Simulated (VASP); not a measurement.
# CoSn (P6/mmm) in VASP: a series of runs

The runs below take CoSn through single point, relaxation of shape and atoms at fixed volume, with PBE.

Everything below comes from runs of VASP 6.6.1. Logs are shortened: lines on timing, memory, paths and dates and some standing lists are left out, and cuts for length are marked.

### Step 1. The cell of the first run

It takes space group P6/mmm (No. 191, hexagonal). The conventional cell has a = 5.400 Å, b = 5.400 Å, c = 4.313 Å, α = 90.00°, β = 90.00°, γ = 120.00°. Co (site symmetry mmm) has 6 Sn at 2.66 to 2.70 Å and 4 Co at 2.70 Å within 3.5 Å. Within 3.5 Å of Sn (site symmetry -6m2) lie 6 Co at 2.66 Å and 3 Sn at 3.12 Å. Sn (site symmetry 6/mmm) has 6 Co at 2.70 Å within 3.6 Å.

### Step 2. Single point, PBE (18.16 Å³/atom)

INCAR

```
SYSTEM = CoSn
PREC = Accurate
ENCUT = 520
EDIFF = 1E-6
ISMEAR = 0
SIGMA = 0.1
LREAL = .FALSE.
LASPH = .TRUE.
NELM = 100
ALGO = Fast
ISIF = 2
LWAVE = .FALSE.
LCHARG = .FALSE.
GGA = PE
NBANDS = 44
```

KPOINTS

```
regular mesh
0
G
  9 9 8
  0 0 0
```

POSCAR

```
CoSn
1.0
    5.4004921480      0.0000000000      0.0000000000
   -2.7002460740      4.6769633931      0.0000000000
    0.0000000000      0.0000000000      4.3132109273
Co Sn
3 3
Direct
    0.0000000000      0.5000000000      0.0000000000
    0.5000000000      0.5000000000      0.0000000000
    0.5000000000      0.0000000000      0.0000000000
    0.6666666667      0.3333333333      0.5000000000
    0.3333333333      0.6666666667      0.5000000000
    0.0000000000      0.0000000000      0.0000000000
```

Potentials or basis: VASP PAW PBE potentials, release 64 (Co, Sn_d).

The run is started by

```
cat potpaw_PBE.64/Co/POTCAR potpaw_PBE.64/Sn_d/POTCAR > POTCAR
mpirun -np 1 vasp_std > vasp.out
```

OUTCAR:

```text
SYSTEM = CoSn
   PREC = Accurate
   ENCUT = 520
   EDIFF = 1E-6
   ISMEAR = 0
   LREAL = .FALSE.
   LASPH = .TRUE.
   NELM = 100
   ISIF = 2
   GGA = PE

 ion  position               nearest neighbor table
   1  0.000  0.500  0.000-   4 2.66   5 2.66   4 2.66   5 2.66   3 2.70   6 2.70   6 2.70   3 2.70
                             2 2.70   2 2.70
   2  0.500  0.500  0.000-   4 2.66   5 2.66   4 2.66   5 2.66   3 2.70   6 2.70   3 2.70   6 2.70
                             1 2.70   1 2.70
   3  0.500  0.000  0.000-   4 2.66   5 2.66   4 2.66   5 2.66   1 2.70   2 2.70   2 2.70   1 2.70
                             6 2.70   6 2.70
   4  0.667  0.333  0.500-   3 2.66   3 2.66   1 2.66   1 2.66   2 2.66   2 2.66   5 3.12   5 3.12
                             5 3.12
   5  0.333  0.667  0.500-   3 2.66   3 2.66   1 2.66   1 2.66   2 2.66   2 2.66   4 3.12   4 3.12
                             4 3.12
   6  0.000  0.000  0.000-   1 2.70   2 2.70   1 2.70   2 2.70   3 2.70   3 2.70

  LATTYP: Found a hexagonal cell.
 ALAT       =     5.4004921480
 C/A-ratio  =     0.7986699747

  Lattice vectors:

 A1 = (   5.4004921480,   0.0000000000,   0.0000000000)
 A2 = (  -2.7002460740,   4.6769633931,   0.0000000000)
 A3 = (   0.0000000000,   0.0000000000,   4.3132109273)

Analysis of symmetry for initial positions (statically):
=====================================================================
 Subroutine PRICEL returns:
 Original cell was already a primitive cell.

 Routine SETGRP: Setting up the symmetry group for a
 hexagonal supercell.

 Subroutine GETGRP returns: Found 24 space group operations
 (whereof 24 operations were pure point group operations)
 out of a pool of 24 trial point group operations.

The static configuration has the point symmetry D_6h.

Analysis of symmetry for dynamics (positions and initial velocities):
=====================================================================
 Subroutine PRICEL returns:
 Original cell was already a primitive cell.

 Routine SETGRP: Setting up the symmetry group for a
 hexagonal supercell.

 Subroutine GETGRP returns: Found 24 space group operations
 (whereof 24 operations were pure point group operations)
 out of a pool of 24 trial point group operations.

The dynamic configuration has the point symmetry D_6h.

 Subroutine INISYM returns: Found 24 space group operations
 (whereof 24 operations are pure point group operations),
 and found     1 'primitive' translations

----------------------------------------------------------------------------------------

                                     Primitive cell

  volume of cell :     108.9427

  direct lattice vectors                    reciprocal lattice vectors
     5.400492148  0.000000000  0.000000000     0.185168309  0.106906973  0.000000000
    -2.700246074  4.676963393  0.000000000     0.000000000  0.213813946  0.000000000
     0.000000000  0.000000000  4.313210927     0.000000000  0.000000000  0.231845838

  length of vectors
     5.400492148  5.400492148  4.313210927     0.213813946  0.213813946  0.231845838

  position of ions in fractional coordinates (direct lattice)
     1.000000000  0.500000000  0.000000000
     0.500000000  0.500000000  0.000000000
     0.500000000  0.000000000  0.000000000
     0.666666667  0.333333333  0.500000000
     0.333333333  0.666666667  0.500000000
     0.000000000  0.000000000  0.000000000

  ion indices of the primitive-cell ions
   primitive index   ion index
                 1           1
                 2           2
                 3           3
                 4           4
                 5           5
                 6           6

----------------------------------------------------------------------------------------

 KPOINTS: regular mesh

Automatic generation of k-mesh.
 Grid dimensions read from file:
 generate k-points for:    9    9    8

 Generating k-lattice:

  Cartesian coordinates                     Fractional coordinates (reciprocal lattice)
     0.020574257  0.011878553  0.000000000     0.111111111  0.000000000  0.000000000
     0.000000000  0.023757105  0.000000000     0.000000000  0.111111111  0.000000000
     0.000000000  0.000000000  0.028980730     0.000000000  0.000000000  0.125000000

  Length of vectors
     0.023757105  0.023757105  0.028980730

  Shift w.r.t. Gamma in fractional coordinates (k-lattice)
     0.000000000  0.000000000  0.000000000

 Subroutine IBZKPT returns following result:
 ===========================================

 Found     60 irreducible k-points:

 Following reciprocal coordinates:
            Coordinates               Weight
  0.000000  0.000000  0.000000      1.000000
  0.111111  0.000000  0.000000      6.000000
  0.222222  0.000000  0.000000      6.000000
  0.333333  0.000000  0.000000      6.000000
  0.444444  0.000000  0.000000      6.000000
  0.111111  0.111111  0.000000      6.000000
[... 16 lines left out ...]
  0.333333  0.222222  0.125000     24.000000
  0.333333  0.333333  0.125000      4.000000
 [... further k-points ...]
   k-points           NKPTS =     60   k-points in BZ     NKDIM =     60   number of bands    NBANDS=     44
   number of dos      NEDOS =    301   number of ions     NIONS =      6
   total plane-waves  NPLWV =  51200
   dimension x,y,z NGX =    40 NGY =   40 NGZ =   32
   dimension x,y,z NGXF=    80 NGYF=   80 NGZF=   64
   ions per type =               3   3
   NGX,Y,Z   is equivalent  to a cutoff of  12.31, 12.31, 12.33 a.u.
   NGXF,Y,Z  is equivalent  to a cutoff of  24.63, 24.63, 24.67 a.u.
 SYSTEM =  CoSn
   PREC   = accura    normal or accurate (medium, high low for compatibility)
   ISTART =      0    job   : 0-new  1-cont  2-samecut
   ICHARG =      2    charge: 1-file 2-atom 10-const
   ISPIN  =      1    spin polarized calculation?
   LNONCOLLINEAR =      F non collinear calculations
   LSORBIT =      F    spin-orbit coupling
   LASPH  =      T    aspherical Exc in radial PAW
   ENCUT  =  520.0 eV  38.22 Ry    6.18 a.u.  10.04 10.04  8.02*2*pi/ulx,y,z
   NELM   =    100;   NELMIN=  2; NELMDL= -5     # of ELM steps
   EDIFF  = 0.1E-05   stopping-criterion for ELM
   LREAL  =      F    real-space projection
   EDIFFG = 0.1E-04   stopping-criterion for IOM
   NSW    =      0    number of steps for IOM
   IBRION =     -1    ionic relax: 0-MD 1-quasi-New 2-CG
   NFREE  =      0    steps in history (QN), initial steepest desc. (CG)
   ISIF   =      2    stress and relaxation
   ISYM   =      2    0-nonsym 1-usesym 2-fastsym
   POTIM  = 0.5000    time-step for ionic-motion
   TEBEG  =    0.0;   TEEND  =   0.0 temperature during run
   PSTRESS=    0.0 pullay stress
   NELECT =      69.0000    total number of electrons
   NUPDOWN=      -1.0000    fix difference up-down
   EMIN   =  10.00;   EMAX   =-10.00  energy-range for DOS
   EFERMI =   0.00;   METHOD = LEGACY
   ISMEAR =     0;   SIGMA  =   0.10  broadening in eV -4-tet -1-fermi 0-gaus
   EFERMI_NEDOS =   21; number of points for ismear=-14 and -15
   IALGO  =     68    algorithm
   IMIX   =      4    mixing-type and parameters
     AMIX     =   0.40;   BMIX     =  1.00
     AMIX_MAG =   1.60;   BMIX_MAG =  1.00
  volume/ion in A,a.u.               =      18.16       122.53
  Fermi-wavevector in a.u.,A,eV,Ry     =   1.405913  2.656791 26.893168  1.976592
  Thomas-Fermi vector in A             =   2.528327
   LORBIT       =      0    0 simple, 1 ext, 2 COOP (PROOUT), +10 PAW based schemes
   GGA     = PE    functional components
   LHFCALC =     F    Hartree Fock is set to
   AEXX    =    0.0000 exact exchange contribution
   IVDW    =     0    specifies the selected vdW correction
   LEPSILON=     F    determine dielectric tensor
   LRPA    =     F    only Hartree local field effects (RPA)
 non-spin polarized calculation
 RMM-DIIS sequential band-by-band and
 Gauss-broadening in eV      SIGMA  =   0.10
  energy-cutoff  :      520.00
  volume of cell :      108.94
 maximum number of plane-waves:      2952
   NGX = 21   NGY = 21   NGZ = 17

 number of electron      68.9999991 magnetization

 Free energy of the ion-electron system (eV)
  ---------------------------------------------------
  ext. energy  EPLUGINS =         0.00000000
  ---------------------------------------------------
  free energy    TOTEN  =       -33.12722387 eV

  energy without entropy =      -33.11369697  energy(sigma->0) =      -33.12046042

 E-fermi :   8.9731     XC(G=0): -11.4018

 val. band max:        8.9528594937   @ k =   0.3333   0.0000   0.1250
 cond. band min:       9.0041151811   @ k =   0.1111   0.0000   0.5000
 fundamental gap:      0.0512556875
 Fermi energy:         8.9731340167

 k-point     1 :       0.0000    0.0000    0.0000
  band No.  band energies     occupation
      1     -12.5266      2.00000
      2     -12.4197      2.00000
      3     -12.4197      2.00000
      4     -12.3574      2.00000
      5     -12.3574      2.00000
      6     -12.2591      2.00000
[... 36 lines left out ...]
     43      14.4541      0.00000
     44      15.3283      0.00000

 k-point     2 :       0.1111    0.0000    0.0000
  band No.  band energies     occupation
      1     -12.5261      2.00000
      2     -12.4201      2.00000
      3     -12.4195      2.00000
      4     -12.3655      2.00000
      5     -12.3616      2.00000
      6     -12.2741      2.00000
[... 36 lines left out ...]
     43      14.2072      0.00000
     44      14.2658      0.00000

 k-point     3 :       0.2222    0.0000    0.0000
  band No.  band energies     occupation
      1     -12.5246      2.00000
      2     -12.4211      2.00000
      3     -12.4189      2.00000
      4     -12.3819      2.00000
      5     -12.3724      2.00000
      6     -12.2841      2.00000
[... 36 lines left out ...]
     43      13.7123      0.00000
     44      14.0145      0.00000

 k-point     4 :       0.3333    0.0000    0.0000
  band No.  band energies     occupation
      1     -12.5230      2.00000
      2     -12.4223      2.00000
      3     -12.4176      2.00000
      4     -12.3968      2.00000
      5     -12.3843      2.00000
      6     -12.2875      2.00000
[... 882 lines left out ...]
     43      13.9085      0.00000
     44      14.9263      0.00000

 k-point    23 :       0.3333    0.2222    0.1250
  band No.  band energies     occupation
      1     -12.5201      2.00000
      2     -12.4278      2.00000
      3     -12.4201      2.00000
      4     -12.4171      2.00000
      5     -12.3578      2.00000
      6     -12.3157      2.00000
[... 36 lines left out ...]
     43      14.2965      0.00000
     44      14.8485      0.00000

 k-point    24 :       0.3333    0.3333    0.1250
  band No.  band energies     occupation
      1     -12.5199      2.00000
      2     -12.4312      2.00000
      3     -12.4191      2.00000
      4     -12.4191      2.00000
      5     -12.3373      2.00000
      6     -12.3373      2.00000
[... 36 lines left out ...]
     43      15.1330      0.00000
     44      15.1568      0.00000

 [... further k-points ...]
[... 5 lines left out ...]
  --------------------------------------------------------------------------------------
  -------------------------------------------------------------------------------------
  Total       -4.3997485     -4.3997485     -4.4502470     -0.0000000      0.0000000      0.0000000
  in kB      -64.7053858    -64.7053858    -65.4480464     -0.0000000      0.0000000      0.0000000
  external PRESSURE =     -64.9529394 kB  Pullay stress =       0.0000000 kB

 VOLUME and BASIS-vectors are now :
 -----------------------------------------------------------------------------
  energy-cutoff  :      520.00
  volume of cell :      108.94
      direct lattice vectors                 reciprocal lattice vectors
     5.400492148  0.000000000  0.000000000     0.185168309  0.106906973  0.000000000
    -2.700246074  4.676963393  0.000000000     0.000000000  0.213813946  0.000000000
     0.000000000  0.000000000  4.313210927     0.000000000  0.000000000  0.231845838

 POSITION                                       TOTAL-FORCE (eV/Angst)
 -----------------------------------------------------------------------------------
     -1.35012      2.33848      0.00000         0.000000      0.000000      0.000000
      1.35012      2.33848      0.00000        -0.000000      0.000000      0.000000
      2.70025      0.00000      0.00000         0.000000      0.000000      0.000000
      2.70025      1.55899      2.15661         0.000000     -0.000000     -0.000000
     -0.00000      3.11798      2.15661        -0.000000      0.000000      0.000000
      0.00000      0.00000      0.00000         0.000000      0.000000      0.000000
 -----------------------------------------------------------------------------------
    total drift:                               -0.000000      0.000000     -0.000000

  FREE ENERGIE OF THE ION-ELECTRON SYSTEM (eV)
  ---------------------------------------------------
  free  energy   TOTEN  =       -33.1272238709 eV

  energy  without entropy=      -33.1136969691  energy(sigma->0) =      -33.12046042
```

Wall time 2.7 min (1 thread of Intel Xeon 6975P-C (Granite Rapids), shared host); peak memory 0.36 GiB.

Results:

* Free energy: -33.1272 eV
* Pressure: -6.5 GPa
* Band gap on the k mesh: zero (an odd number of electrons rules out a gap without spin polarisation)

Levels at points of the mesh, in eV from the Fermi level:
```csv
k point,band 31,band 32,band 33,band 34,band 35,band 36,band 37,band 38
"(0.00, 0.00, 0.00)",-0.39,-0.39,-0.36,-0.36,0.46,0.47,1.25,1.25
"(0.00, 0.00, 0.50)",-0.84,-0.44,-0.44,-0.44,-0.35,-0.35,-0.07,0.46
```

Caveat: the cell stands under tension; spin-orbit coupling is left out, which moves the levels of the heavy elements; the run has no spin polarisation. Spin polarisation is off, so any magnetic state and its effect on volume and gap are missing.

### Step 3. Single point, PBE (18.84 Å³/atom)

This run uses another cell than the first one, of 18.84 Å³/atom.

INCAR

```
  ALGO = Fast
  EDIFF = 1E-7
  ENCUT = 520
  GGA = PE
  ISIF = 2
  ISMEAR = 0
  LASPH = T
  LCHARG = F
  LREAL = F
  LWAVE = F
  NBANDS = 44
  NELM = 100
  PREC = Accurate
  SIGMA = 0.1
```

KPOINTS

```
k-points
0
Gamma
  9 9 8
```

POSCAR, as its differences from that of step 2:

```diff
@@ -2,5 +2,5 @@
 1.0
-    5.4004921480      0.0000000000      0.0000000000
-   -2.7002460740      4.6769633931      0.0000000000
-    0.0000000000      0.0000000000      4.3132109273
+    5.4675858674      0.0000000000      0.0000000000
+   -2.7337929337      4.7350682585      0.0000000000
+    0.0000000000      0.0000000000      4.3667966664
 Co Sn
```

Potentials or basis: VASP PAW PBE potentials, release 64 (Co, Sn_d).

The run is started by

```
cat potpaw_PBE.64/Co/POTCAR potpaw_PBE.64/Sn_d/POTCAR > POTCAR
mpirun -np 1 vasp_std > vasp.out
```

It took 3.9 min on 1 thread of Intel Xeon 6975P-C (Granite Rapids), shared host; peak memory 0.39 GiB.

The run converged. Its results:

```
Free energy            : -32.9190 eV
Pressure               : -9.7 GPa
Band gap on the k mesh : zero (an odd number of electrons rules out a gap without spin polarisation)
```

Stress tensor (GPa, compression positive):
```
-9.63  0.00  0.00
 0.00 -9.63  0.00
 0.00  0.00 -9.71
```

Levels at points of the mesh, in eV from the Fermi level:
```
           k point  band 30  band 31  band 32  band 33  band 34  band 35  band 36  band 37  band 38  band 39
(0.00, 0.00, 0.00)    -0.37    -0.37    -0.37    -0.35    -0.35     0.39     0.43     1.18     1.18     2.68
(0.00, 0.00, 0.50)    -0.81    -0.81    -0.42    -0.42    -0.41    -0.34    -0.34    -0.05     0.43     0.80
```

Caveat: the cell stands under tension; spin-orbit coupling is left out, which moves the levels of the heavy elements; the run has no spin polarisation.

### Step 4. Relaxation of shape and atoms at fixed volume, PBE (15.07 Å³/atom)

This run uses another cell than the first one, of 15.07 Å³/atom.

INCAR

```
PREC = Accurate
ENCUT = 600
EDIFF = 1E-6
ISMEAR = 0
SIGMA = 0.1
LREAL = False
LASPH = True
NELM = 60
ALGO = Fast
ISIF = 4
LWAVE = False
LCHARG = False
GGA = PE
IBRION = 2
NSW = 50
EDIFFG = -0.01
```

KPOINTS

```
Automatic mesh
0
Gamma
  9 9 8
```

POSCAR, as its differences from that of step 3:

```diff
@@ -2,5 +2,5 @@
 1.0
-    5.4675858674      0.0000000000      0.0000000000
-   -2.7337929337      4.7350682585      0.0000000000
-    0.0000000000      0.0000000000      4.3667966664
+    5.0756571017      0.0000000000      0.0000000000
+   -2.5378285509      4.3956479910      0.0000000000
+    0.0000000000      0.0000000000      4.0537749292
 Co Sn
```

The run is started by

```
cat potpaw_PBE.64/Co/POTCAR potpaw_PBE.64/Sn_d/POTCAR > POTCAR
mpirun -np 1 vasp_std > vasp.out
```

Run time: 3 min. Hardware: 1 thread of Intel Xeon 6975P-C (Granite Rapids), shared host; peak memory 0.38 GiB.

Results (log left out):

```
Free energy             : -32.5091 eV
Pressure after relaxing : 22.1 GPa
Band gap on the k mesh  : zero (an odd number of electrons rules out a gap without spin polarisation)
```

Final structure:
```xyz
6
Lattice="5.0757 0.0000 0.0000 -2.5378 4.3956 0.0000 0.0000 0.0000 4.0538" Properties=species:S:1:pos:R:3 pbc="T T T"
Co   -1.2689    2.1978    0.0000
Co    1.2689    2.1978    0.0000
Co    2.5378    0.0000    0.0000
Sn    2.5378    1.4652    2.0269
Sn    0.0000    2.9304    2.0269
Sn    0.0000    0.0000    0.0000
```

Levels at points of the mesh, in eV from the Fermi level:
| k point | band 30 | band 31 | band 32 | band 33 | band 34 | band 35 | band 36 | band 37 | band 38 | band 39 |
| --- | --- | --- | --- | --- | --- | --- | --- | --- | --- | --- |
| (0.00, 0.00, 0.00) | -0.52 | -0.48 | -0.48 | -0.44 | -0.44 | 0.64 | 0.93 | 1.64 | 1.64 | 3.27 |
| (0.00, 0.00, 0.50) | -1.04 | -1.04 | -0.59 | -0.55 | -0.55 | -0.43 | -0.43 | -0.21 | 0.65 | 1.89 |

Caveat: spin-orbit coupling is left out, which moves the levels of the heavy elements; the run has no spin polarisation. Spin polarisation is off, so any magnetic state and its effect on volume and gap are missing.

### Step 5. The runs side by side

| task | cell | cutoff (eV) | gap on the mesh (eV) | pressure (GPa) |
| --- | --- | --- | --- | --- |
| single point | a = 5.400, b = 5.400, c = 4.313 Å, angles 90.0, 90.0, 120.0°, 6 atoms | 520 | none | -6.5 |
| single point | a = 5.468, b = 5.468, c = 4.367 Å, angles 90.0, 90.0, 120.0°, 6 atoms | 520 | none | -9.7 |
| relaxation of shape and atoms at fixed volume | relaxed from a = 5.076, b = 5.076, c = 4.054 Å, angles 90.0, 90.0, 120.0°, 6 atoms | 600 | none | 22.1 |

Alike in all rows: level PBE; potentials or basis VASP PAW PBE potentials, release 64 (Co, Sn_d); no spin polarisation; k mesh 9 × 9 × 8; smearing gaussian 0.1 eV.

Caveats: spin-orbit coupling is left out, which moves the levels of the heavy elements; the run has no spin polarisation; the cell stands under tension (at least some runs).

Absolute energies hang on the potentials; compare differences alone.

The gap in the log of VASP goes by the Fermi energy; the results here count the filled bands.